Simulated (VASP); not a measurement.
Write the native input for VASP 6.6.1 that does the following.

```yaml
Task: single point
Functional: HSE06
Potentials_or_basis: VASP PAW PBE potentials, release 64 (Zn, Se)
Cutoff: 520 eV
k_mesh: 4 × 4 × 4
Occupations: fermi-dirac, width 0.05 eV
Spin: no spin polarisation
Dipole_correction: no
Grid_for_exact_exchange_PRECFOCK: Normal
Further_INCAR_settings: ALGO = Normal; EDIFF = 1e-07; NBANDS = 16
Share_of_exact_exchange: 0.25
Screening_parameter: 0.2079 1/Å
```

The system is ZnSe (zinc blende type).

```
Zn Se
1.0
     0.00000    2.90777    2.90777
     2.90777    0.00000    2.90777
     2.90777    2.90777    0.00000
Zn Se
1 1
Direct
  0.00000 0.00000 0.00000
  0.25000 0.25000 0.25000
```

The input as run:

POSCAR

```
ZnSe
1.0
    0.0000000000      2.9077674890      2.9077674890
    2.9077674890      0.0000000000      2.9077674890
    2.9077674890      2.9077674890      0.0000000000
Zn Se
1 1
Direct
    0.0000000000      0.0000000000      0.0000000000
    0.2500000000      0.2500000000      0.2500000000
```

INCAR.step1

```
SYSTEM = ZnSe
PREC     = Accurate       ! precision mode
ENCUT    = 520            ! plane-wave cutoff, eV
EDIFF    = 1E-5           ! SCF threshold, eV
ISMEAR   = -1             ! smearing method
SIGMA    = 0.05           ! smearing width, eV
LREAL    = .FALSE.        ! projectors in reciprocal space
LASPH    = .TRUE.         ! aspherical terms in the spheres
NELM     = 80             ! most SCF steps
ALGO     = Normal         ! electronic algorithm
ISIF     = 2              ! what is computed and relaxed
LWAVE    = .TRUE.         ! write WAVECAR
LCHARG   = .FALSE.        ! write CHGCAR
NBANDS   = 16             ! bands
GGA      = PE             ! functional
```

INCAR.step2

```
SYSTEM = ZnSe
PREC     = Accurate       ! precision mode
ENCUT    = 520            ! plane-wave cutoff, eV
EDIFF    = 1E-7           ! SCF threshold, eV
ISMEAR   = -1             ! smearing method
SIGMA    = 0.05           ! smearing width, eV
LREAL    = .FALSE.        ! projectors in reciprocal space
LASPH    = .TRUE.         ! aspherical terms in the spheres
NELM     = 80             ! most SCF steps
ALGO     = Normal         ! electronic algorithm
ISIF     = 2              ! what is computed and relaxed
LWAVE    = .FALSE.        ! write WAVECAR
LCHARG   = .FALSE.        ! write CHGCAR
GGA      = PE             ! functional
LHFCALC  = .TRUE.         ! exact exchange
HFSCREEN = 0.2079         ! screening, 1/A
PRECFOCK = Normal       
NBANDS   = 16             ! bands
ISTART   = 1
```

KPOINTS

```
Automatic mesh
0
G
  4 4 4
  0 0 0
```

Potentials or basis: VASP PAW PBE potentials, release 64 (Zn, Se).

Command:

```console
$ cat potpaw_PBE.64/Zn/POTCAR potpaw_PBE.64/Se/POTCAR > POTCAR
$ cp INCAR.step1 INCAR
$ mpirun -np 1 vasp_std > vasp.out
$ cp INCAR.step2 INCAR
$ mpirun -np 1 vasp_std > vasp.out
```

Results of the run:

* Pressure: -3.0 GPa
* Band gap on the k mesh: 2.08 eV

Caveat: the k points lie up to 0.47 Å⁻¹ apart; the PAW data sets were made with another functional, which shifts forces and pressure a little.

It took 7.2 min on 1 thread of Intel(R) Xeon(R) Platinum 8488C (Sapphire Rapids), with other jobs on the host, peak memory 0.29 GiB.
